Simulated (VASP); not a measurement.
Wanted: the native input for a VASP 6.6.1 run.

- Task: single point
- Functional: r2SCAN
- Potentials or basis: VASP PAW PBE potentials, release 64 (Fe, O)
- Cutoff: 520 eV
- k mesh: 9 × 9 × 5
- Occupations: fermi-dirac, width 0.05 eV
- Spin: no spin polarisation
- Dipole correction: no
- Further INCAR settings: ALGO = Normal; EDIFF = 1e-07; NBANDS = 22

The system is FeO.

```
Fe O
1.0
     1.51882    0.87689    2.51958
    -1.51882    0.87689    2.51958
     0.00000   -3.50757    5.03915
Fe O
2 2
Direct
  0.00000 0.00000 0.00000
  0.00000 0.00000 0.50000
  0.50000 0.50000 0.25000
  0.50000 0.50000 0.75000
```

One way to write it, as run:

POSCAR

```
FeO
1.0
    1.5188209000      0.8768916600      2.5195772800
   -1.5188209000      0.8768916600      2.5195772800
    0.0000000000     -3.5075666300      5.0391545700
Fe O
2 2
Direct
    0.0000000000      0.0000000000      0.0000000000
    0.0000000000      0.0000000000      0.5000000000
    0.5000000000      0.5000000000      0.2500000000
    0.5000000000      0.5000000000      0.7500000000
```

INCAR.step1

```
SYSTEM = FeO
ALGO = Normal
EDIFF = 1E-4
ENCUT = 520
GGA = PE
ISMEAR = -1
LASPH = .True.
LCHARG = .False.
LREAL = .False.
LWAVE = .True.
NBANDS = 22
NELM = 60
PREC = Accurate
SIGMA = 0.05
```

INCAR.step2

```
SYSTEM = FeO
ALGO = Normal
EDIFF = 1E-7
ENCUT = 520
ISIF = 2
ISMEAR = -1
ISTART = 1
LASPH = .True.
LCHARG = .False.
LMIXTAU = .True.
LREAL = .False.
LWAVE = .False.
METAGGA = R2SCAN
NBANDS = 22
NELM = 60
PREC = Accurate
SIGMA = 0.05
```

KPOINTS

```
k-points
0
Gamma
  9 9 5
  0 0 0
```

Potentials or basis: VASP PAW PBE potentials, release 64 (Fe, O).

The run is started by

```console
$ cat potpaw_PBE.64/Fe/POTCAR potpaw_PBE.64/O/POTCAR > POTCAR
$ cp INCAR.step1 INCAR
$ mpirun -np 1 vasp_std > vasp.out
$ cp INCAR.step2 INCAR
$ mpirun -np 1 vasp_std > vasp.out
```

It gave:

```
Pressure               : -28.7 GPa
Band gap on the k mesh : 0.36 eV
```

Caveat: the cell stands under tension; semilocal functionals underestimate gaps, and a narrow one can read as zero; the PAW data sets were made with another functional, which shifts forces and pressure a little; the run has no spin polarisation.

It took 10 min on 1 thread of Intel Xeon 8259CL (shared host), peak memory 0.24 GiB.
